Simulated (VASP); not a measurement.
# SrCl2 (Cm) in VASP: single point with LDA

Aim: the single point of SrCl2 with LDA.

Everything below comes from runs of VASP 6.6.1. Logs are shortened: lines on timing, memory, paths and dates and some standing lists are left out, and cuts for length are marked.

## Step 1: The cell of the first run

The structure is monoclinic, space group Cm (No. 8). The conventional cell has a = 6.971 Å, b = 6.971 Å, c = 4.929 Å, α = 90.00°, β = 135.00°, γ = 90.00°. Sr (site symmetry m) has 6 Cl at 2.53 to 3.26 Å within 3.3 Å. Within 3.3 Å of Cl (site symmetry 1) lie 3 Sr at 2.53 to 3.26 Å.

## Step 2: Single point, LDA (atom 1 (Sr) moved by (-0.600, -0.300) A along x and z)

Contents of INCAR:

```
SYSTEM = SrCl2
PREC = Accurate
ENCUT = 500
EDIFF = 1E-6
ISMEAR = 0
SIGMA = 0.05
LREAL = .False.
LASPH = .True.
NELM = 120
ALGO = Normal
ISIF = 2
LWAVE = .False.
LCHARG = .False.
NBANDS = 19
GGA_COMPAT = .False.
```

Contents of KPOINTS:

```
Automatic mesh
0
Gamma
  6 6 6
  0 0 0
```

Contents of POSCAR:

```
SrCl2
1.0
    0.0000000000      3.4855000000      3.4855000000
    3.4855000000      0.0000000000      3.4855000000
    3.4855000000      3.4855000000      0.0000000000
Sr Cl
1 2
Direct
    0.0430354325     -0.1291062975     -0.0430354325
    0.2500000000      0.2500000000      0.2500000000
    0.7500000000      0.7500000000      0.7500000000
```

Potentials or basis: VASP PAW LDA potentials, release 64 (Sr_sv, Cl).

Command:

```bash
$ cat potpaw_LDA.64/Sr_sv/POTCAR potpaw_LDA.64/Cl/POTCAR > POTCAR
$ mpirun -np 1 vasp_std > vasp.out
```

OUTCAR:

```text
SYSTEM = SrCl2
   PREC = Accurate
   ENCUT = 500
   EDIFF = 1E-6
   ISMEAR = 0
   LREAL = .False.
   LASPH = .True.
   NELM = 120
   ISIF = 2

 ion  position               nearest neighbor table
   1  0.043  0.871  0.957-   2 2.53   3 2.53   2 2.92   3 2.92   3 3.26   2 3.26   3 3.56   2 3.56

   2  0.250  0.250  0.250-   1 2.53   1 2.92   1 3.26   1 3.56
   3  0.750  0.750  0.750-   1 2.53   1 2.92   1 3.26   1 3.56

  LATTYP: Found a face centered cubic cell.
 ALAT       =     6.9710000000

  Lattice vectors:

 A1 = (   0.0000000000,   3.4855000000,   3.4855000000)
 A2 = (   3.4855000000,   0.0000000000,   3.4855000000)
 A3 = (   3.4855000000,   3.4855000000,   0.0000000000)

Analysis of symmetry for initial positions (statically):
=====================================================================
 Subroutine PRICEL returns:
 Original cell was already a primitive cell.

 Routine SETGRP: Setting up the symmetry group for a
 face centered cubic supercell.

 Subroutine GETGRP returns: Found  2 space group operations
 (whereof  2 operations were pure point group operations)
 out of a pool of 48 trial point group operations.

The static configuration has the point symmetry C_1h.

Analysis of symmetry for dynamics (positions and initial velocities):
=====================================================================
 Subroutine PRICEL returns:
 Original cell was already a primitive cell.

 Routine SETGRP: Setting up the symmetry group for a
 face centered cubic supercell.

 Subroutine GETGRP returns: Found  2 space group operations
 (whereof  2 operations were pure point group operations)
 out of a pool of 48 trial point group operations.

The dynamic configuration has the point symmetry C_1h.

 Subroutine INISYM returns: Found  2 space group operations
 (whereof  2 operations are pure point group operations),
 and found     1 'primitive' translations

----------------------------------------------------------------------------------------

                                     Primitive cell

  volume of cell :      84.6887

  direct lattice vectors                    reciprocal lattice vectors
     0.000000000  3.485500000  3.485500000    -0.143451442  0.143451442  0.143451442
     3.485500000  0.000000000  3.485500000     0.143451442 -0.143451442  0.143451442
     3.485500000  3.485500000  0.000000000     0.143451442  0.143451442 -0.143451442

  length of vectors
     4.929241372  4.929241372  4.929241372     0.248465185  0.248465185  0.248465185

  position of ions in fractional coordinates (direct lattice)
     0.043035432  0.870893702  0.956964568
     0.250000000  0.250000000  0.250000000
     0.750000000  0.750000000  0.750000000

  ion indices of the primitive-cell ions
   primitive index   ion index
                 1           1
                 2           2
                 3           3

----------------------------------------------------------------------------------------

 KPOINTS: Automatic mesh

Automatic generation of k-mesh.
 Grid dimensions read from file:
 generate k-points for:    6    6    6

 Generating k-lattice:

  Cartesian coordinates                     Fractional coordinates (reciprocal lattice)
    -0.023908574  0.023908574  0.023908574     0.166666667  0.000000000  0.000000000
     0.023908574 -0.023908574  0.023908574     0.000000000  0.166666667  0.000000000
     0.023908574  0.023908574 -0.023908574     0.000000000  0.000000000  0.166666667

  Length of vectors
     0.041410864  0.041410864  0.041410864

  Shift w.r.t. Gamma in fractional coordinates (k-lattice)
     0.000000000  0.000000000  0.000000000

 Subroutine IBZKPT returns following result:
 ===========================================

 Found     68 irreducible k-points:

 Following reciprocal coordinates:
            Coordinates               Weight
  0.000000  0.000000  0.000000      1.000000
  0.166667  0.000000  0.000000      4.000000
  0.000000  0.166667  0.000000      4.000000
  0.333333  0.000000  0.000000      4.000000
  0.000000  0.333333  0.000000      4.000000
  0.500000  0.000000  0.000000      2.000000
[... 16 lines left out ...]
 -0.333333  0.166667  0.000000      4.000000
  0.000000 -0.333333  0.166667      4.000000
 [... further k-points ...]
   k-points           NKPTS =     68   k-points in BZ     NKDIM =     68   number of bands    NBANDS=     19
   number of dos      NEDOS =    301   number of ions     NIONS =      3
   total plane-waves  NPLWV =  46656
   dimension x,y,z NGX =    36 NGY =   36 NGZ =   36
   dimension x,y,z NGXF=    72 NGYF=   72 NGZF=   72
   ions per type =               1   2
   NGX,Y,Z   is equivalent  to a cutoff of  12.14, 12.14, 12.14 a.u.
   NGXF,Y,Z  is equivalent  to a cutoff of  24.28, 24.28, 24.28 a.u.
 SYSTEM =  SrCl2
   PREC   = accura    normal or accurate (medium, high low for compatibility)
   ISTART =      0    job   : 0-new  1-cont  2-samecut
   ICHARG =      2    charge: 1-file 2-atom 10-const
   ISPIN  =      1    spin polarized calculation?
   LNONCOLLINEAR =      F non collinear calculations
   LSORBIT =      F    spin-orbit coupling
   LASPH  =      T    aspherical Exc in radial PAW
   ENCUT  =  500.0 eV  36.75 Ry    6.06 a.u.   8.99  8.99  8.99*2*pi/ulx,y,z
   NELM   =    120;   NELMIN=  2; NELMDL= -5     # of ELM steps
   EDIFF  = 0.1E-05   stopping-criterion for ELM
   LREAL  =      F    real-space projection
   EDIFFG = 0.1E-04   stopping-criterion for IOM
   NSW    =      0    number of steps for IOM
   IBRION =     -1    ionic relax: 0-MD 1-quasi-New 2-CG
   NFREE  =      0    steps in history (QN), initial steepest desc. (CG)
   ISIF   =      2    stress and relaxation
   ISYM   =      2    0-nonsym 1-usesym 2-fastsym
   POTIM  = 0.5000    time-step for ionic-motion
   TEBEG  =    0.0;   TEEND  =   0.0 temperature during run
   PSTRESS=    0.0 pullay stress
   NELECT =      24.0000    total number of electrons
   NUPDOWN=      -1.0000    fix difference up-down
   EMIN   =  10.00;   EMAX   =-10.00  energy-range for DOS
   EFERMI =   0.00;   METHOD = LEGACY
   ISMEAR =     0;   SIGMA  =   0.05  broadening in eV -4-tet -1-fermi 0-gaus
   EFERMI_NEDOS =   21; number of points for ismear=-14 and -15
   IALGO  =     38    algorithm
   IMIX   =      4    mixing-type and parameters
     AMIX     =   0.40;   BMIX     =  1.00
     AMIX_MAG =   1.60;   BMIX_MAG =  1.00
  volume/ion in A,a.u.               =      28.23       190.50
  Fermi-wavevector in a.u.,A,eV,Ry     =   1.075318  2.032056 15.732530  1.156308
  Thomas-Fermi vector in A             =   2.211171
   LORBIT       =      0    0 simple, 1 ext, 2 COOP (PROOUT), +10 PAW based schemes
   GGA     = CA    functional components
   LHFCALC =     F    Hartree Fock is set to
   AEXX    =    0.0000 exact exchange contribution
   IVDW    =     0    specifies the selected vdW correction
   LEPSILON=     F    determine dielectric tensor
   LRPA    =     F    only Hartree local field effects (RPA)
 non-spin polarized calculation
 Gauss-broadening in eV      SIGMA  =   0.05
  energy-cutoff  :      500.00
  volume of cell :       84.69
 maximum number of plane-waves:      2174
   NGX = 17   NGY = 17   NGZ = 17

 number of electron      24.0000004 magnetization

 Free energy of the ion-electron system (eV)
  ---------------------------------------------------
  ext. energy  EPLUGINS =         0.00000000
  ---------------------------------------------------
  free energy    TOTEN  =       -13.30989664 eV

  energy without entropy =      -13.30989664  energy(sigma->0) =      -13.30989664

 E-fermi :   0.2682     XC(G=0):  -8.7464

 val. band max:        0.0142487721   @ k =   0.5000   0.0000   0.5000
 cond. band min:       4.7070150091   @ k =   0.0000   0.0000   0.0000
 fundamental gap:      4.6927662370
 Fermi energy:         0.2681628719

 k-point     1 :       0.0000    0.0000    0.0000
  band No.  band energies     occupation
      1     -32.4548      2.00000
      2     -14.9582      2.00000
      3     -14.8198      2.00000
      4     -14.6082      2.00000
      5     -13.1084      2.00000
      6     -12.4854      2.00000
[... 11 lines left out ...]
     18       8.8233      0.00000
     19       9.4532      0.00000

 k-point     2 :       0.1667    0.0000    0.0000
  band No.  band energies     occupation
      1     -32.4537      2.00000
      2     -15.0216      2.00000
      3     -14.8711      2.00000
      4     -14.6332      2.00000
      5     -12.9522      2.00000
      6     -12.4691      2.00000
[... 11 lines left out ...]
     18       8.5184      0.00000
     19       9.4827      0.00000

 k-point     3 :       0.0000    0.1667    0.0000
  band No.  band energies     occupation
      1     -32.4537      2.00000
      2     -15.0539      2.00000
      3     -14.8549      2.00000
      4     -14.6126      2.00000
      5     -12.9585      2.00000
      6     -12.4678      2.00000
[... 11 lines left out ...]
     18       8.7578      0.00000
     19       9.6852      0.00000

 k-point     4 :       0.3333    0.0000    0.0000
  band No.  band energies     occupation
      1     -32.4516      2.00000
      2     -15.1547      2.00000
      3     -14.9508      2.00000
      4     -14.6571      2.00000
      5     -12.7308      2.00000
      6     -12.3829      2.00000
[... 407 lines left out ...]
     18       8.5476      0.00000
     19       9.1817      0.00000

 k-point    23 :      -0.3333    0.1667    0.0000
  band No.  band energies     occupation
      1     -32.4505      2.00000
      2     -15.1682      2.00000
      3     -15.0504      2.00000
      4     -14.6640      2.00000
      5     -12.5581      2.00000
      6     -12.3943      2.00000
[... 11 lines left out ...]
     18       8.4867      0.00000
     19       9.2159      0.00000

 k-point    24 :       0.0000   -0.3333    0.1667
  band No.  band energies     occupation
      1     -32.4505      2.00000
      2     -15.2770      2.00000
      3     -14.9374      2.00000
      4     -14.6444      2.00000
      5     -12.7312      2.00000
      6     -12.2406      2.00000
[... 11 lines left out ...]
     18       8.5303      0.00000
     19       9.6560      0.00000

 [... further k-points ...]

------------------------ aborting loop because EDIFF is reached ----------------------------------------

  FORCE on cell =-STRESS in cart. coord.  units (eV):
  Direction    XX          YY          ZZ          XY          YZ          ZX
  --------------------------------------------------------------------------------------
  -------------------------------------------------------------------------------------
  Total        0.5271502      2.8008720      1.7771085      0.0000000      0.0000000      2.0946855
  in kB        9.9728595     52.9881285     33.6201203      0.0000000      0.0000000     39.6281819
  external PRESSURE =      32.1937028 kB  Pullay stress =       0.0000000 kB

 VOLUME and BASIS-vectors are now :
 -----------------------------------------------------------------------------
  energy-cutoff  :      500.00
  volume of cell :       84.69
      direct lattice vectors                 reciprocal lattice vectors
     0.000000000  3.485500000  3.485500000    -0.143451442  0.143451442  0.143451442
     3.485500000  0.000000000  3.485500000     0.143451442 -0.143451442  0.143451442
     3.485500000  3.485500000  0.000000000     0.143451442  0.143451442 -0.143451442

 POSITION                                       TOTAL-FORCE (eV/Angst)
 -----------------------------------------------------------------------------------
      6.37100      3.48550      3.18550         2.056597      0.000000      1.814064
      1.74275      1.74275      1.74275        -1.028299      1.139788     -0.907032
      5.22825      5.22825      5.22825        -1.028299     -1.139788     -0.907032
 -----------------------------------------------------------------------------------
    total drift:                               -0.000200     -0.000000     -0.000139

  FREE ENERGIE OF THE ION-ELECTRON SYSTEM (eV)
  ---------------------------------------------------
  free  energy   TOTEN  =       -13.3098966378 eV

  energy  without entropy=      -13.3098966378  energy(sigma->0) =      -13.30989664
```

Run time: 75 s. Hardware: 1 thread of Intel Xeon 8481C, shared host; peak memory 0.23 GiB.

Results:

- Free energy: -13.3099 eV
- Pressure: 3.2 GPa
- Largest force: 2.742 eV/Å
- Band gap on the k mesh: 4.69 eV (least direct gap 5.13 eV)

Forces on the atoms (eV/Å):
```
Sr   2.057  0.000  1.814
Cl  -1.028  1.140 -0.907
Cl  -1.028 -1.140 -0.907
```

Caveat: the cell differs from its parent crystal (atom 1 (Sr) moved by (-0.600, -0.300) A along x and z); the cell stands under pressure; forces of over 1 eV/Å act on the atoms, so gaps and moduli don't describe the material at rest. A k mesh can miss the band edges.
